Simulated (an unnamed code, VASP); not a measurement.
# Two plane-wave programs on TaN

The input INCAR:

```
PREC = Accurate
ENCUT = 600
EDIFF = 1E-6
ISMEAR = 0
SIGMA = 0.15
LREAL = F
LASPH = T
NELM = 120
ALGO = Normal
ISIF = 2
LWAVE = F
LCHARG = F
NBANDS = 16
GGA_COMPAT = F
```

KPOINTS

```
Automatic mesh
0
Gamma
  18 18 18
```

POSCAR

```
TaN
1.0
    0.0000000000      2.2281815418      2.2281815418
    2.2281815418      0.0000000000      2.2281815418
    2.2281815418      2.2281815418      0.0000000000
Ta N
1 1
Direct
    0.5000000000      0.5000000000      0.5000000000
    0.0000000000      0.0000000000      0.0000000000
```

Input for the unnamed code:

```yaml
crystal:
  lattice:
    - [0.0, 2.2281815418, 2.2281815418]
    - [2.2281815418, 0.0, 2.2281815418]
    - [2.2281815418, 2.2281815418, 0.0]
  atoms:
    - { symbol: Ta, position: [0.5, 0.5, 0.5] }
    - { symbol: "N", position: [0.0, 0.0, 0.0] }
basis:
  ecutwfc: 520.0
kpoints:
  mp_grid: { grid: [18, 18, 18] }
hamiltonian:
  xc: lda
  pseudopotentials: { kind: paw, paw: { folder: soft_1 } }
scf:
  occupations: { method: gaussian, width: 0.15 }
output:
  forces: true
  stress: true
  eigenvalues: true
```

Change from the starting cell: mode 4 frozen in at +0.000 Å, equal normal strain along x, y and z +0.0250.

Alike in both runs: task single point; functional LDA; k mesh 18 × 18 × 18; occupations gaussian, width 0.15 eV; no spin polarisation.

|  | VASP | unnamed code |
| --- | --- | --- |
| version | VASP 6.6.1 | unnamed code |
| potentials or method | VASP PAW LDA potentials, release 64 (Ta_sv_GW, N), cutoff 600 eV | scalar-relativistic, plane waves, PAW |
| valence electrons in the cell | 18 | 18 |

```tsv
	VASP	unnamed code	unnamed code less VASP
gap on the k mesh at the Fermi level (eV)	none	none	-
pressure (GPa)	-22.7	-23.7	-1.01
```

LDA's correlation is that of Perdew and Zunger in VASP and of Perdew and Wang (1992) in the unnamed code. A gap of «none» marks a metal or a gap that the smearing closes.

Neither program's run includes spin-orbit coupling.

Time and hardware:

- unnamed code: 4.6 s of wall time on 1 thread of an AMD EPYC 7R43 (Zen 3), started by `dft run input.yaml --threads 1 --pin off --max-ram 2048MiB --backend cpu --events-out ev --progress --plain --runs-dir out`.

Each time is that of a single run on a host shared with other jobs, which can slow it. A run may also have computed things that aren't shown. The unnamed code was a development build.
